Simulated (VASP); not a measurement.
A run of VASP 6.6.1:

File INCAR:

```
SYSTEM = Sr2TeS
  PREC = Accurate
  ENCUT = 500
  EDIFF = 1E-6
  ISMEAR = 0
  SIGMA = 0.01
  LREAL = .FALSE.
  LASPH = .TRUE.
  NELM = 120
  ALGO = Normal
  ISIF = 2
  LWAVE = .FALSE.
  LCHARG = .TRUE.
  GGA = PE
  LELF = .TRUE.
  LVHAR = .TRUE.
  NBANDS = 24
  GGA_COMPAT = .FALSE.
```

File KPOINTS:

```
Automatic mesh
0
G
  6 6 4
  0 0 0
```

POSCAR

```
Sr2TeS
1.0
    4.5333613764      0.0000000000      0.0000000000
    0.0000000000      4.5333613764      0.0000000000
    0.0000000000      0.0000000000      6.4137235356
S Sr Te
1 2 1
Direct
    0.0000000000      0.0000000000      0.0000000000
    0.0000000000      0.0000000000      0.5000000000
    0.5000000000      0.5000000000      0.0000000000
    0.5000000000      0.5000000000      0.5000000000
```

Potentials or basis: VASP PAW PBE potentials, release 64 (S, Sr_sv, Te).

Launch:

```bash
$ cat potpaw_PBE.64/S/POTCAR potpaw_PBE.64/Sr_sv/POTCAR potpaw_PBE.64/Te/POTCAR > POTCAR
$ mpirun -np 1 vasp_std > vasp.out
```

Hardware: 1 thread of Intel Xeon 8259CL, on a shared host.

How long does it take, and how much memory?

Run time: 2.4 min on 1 thread of Intel Xeon 8259CL, on a shared host, peak memory 0.29 GiB. Counts: scf iterations 14, k points 30.
